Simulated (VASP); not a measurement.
Write the native input for VASP 6.6.1 that does the following.

```yaml
Task: single point
Functional: PBEsol
Potentials_or_basis: VASP PAW PBE potentials, release 64 (Mo_sv)
Cutoff: 500 eV
k_mesh: 17 × 17 × 17
Occupations: fermi-dirac, width 0.08 eV
Spin: no spin polarisation
Dipole_correction: no
Further_INCAR_settings: ALGO = Normal; EDIFF = 1e-06; NBANDS = 13
```

The structure of Mo lies in POSCAR:

```
Mo
1.0
   -1.5331172920      1.5331172920      1.5331172920
    1.5331172920     -1.5331172920      1.5331172920
    1.5331172920      1.5331172920     -1.5331172920
Mo
1
Direct
    0.0000000000      0.0000000000      0.0000000000
```

These files were run (other wordings do the same):

INCAR

```
SYSTEM = Mo
PREC     = Accurate       ! precision mode
ENCUT    = 500            ! plane-wave cutoff, eV
EDIFF    = 1E-6           ! SCF threshold, eV
ISMEAR   = -1             ! smearing method
SIGMA    = 0.08           ! smearing width, eV
LREAL    = .FALSE.        ! projectors in reciprocal space
LASPH    = .TRUE.         ! aspherical terms in the spheres
NELM     = 120            ! most SCF steps
ALGO     = Normal         ! electronic algorithm
ISIF     = 2              ! what is computed and relaxed
LWAVE    = .FALSE.        ! write WAVECAR
LCHARG   = .FALSE.        ! write CHGCAR
GGA      = PS             ! functional
NBANDS   = 13             ! bands
GGA_COMPAT= .FALSE.
```

KPOINTS

```
regular mesh
0
G
  17 17 17
  0 0 0
```

Potentials or basis: VASP PAW PBE potentials, release 64 (Mo_sv).

The run is started by

```sh
$ cat potpaw_PBE.64/Mo_sv/POTCAR > POTCAR
$ mpirun -np 1 vasp_std > vasp.out
```

It gave:

| Item | Value |
| --- | --- |
| Pressure | 20.4 GPa |
| Band gap on the k mesh | zero (bands 7 and 8 overlap by 5.76 eV) |

Caveat: the cell stands under pressure; the PAW data sets were made with another functional, which shifts forces and pressure a little.

Run time: 11 s on 1 thread of Intel Xeon 8481C (shared host), peak memory 0.14 GiB.
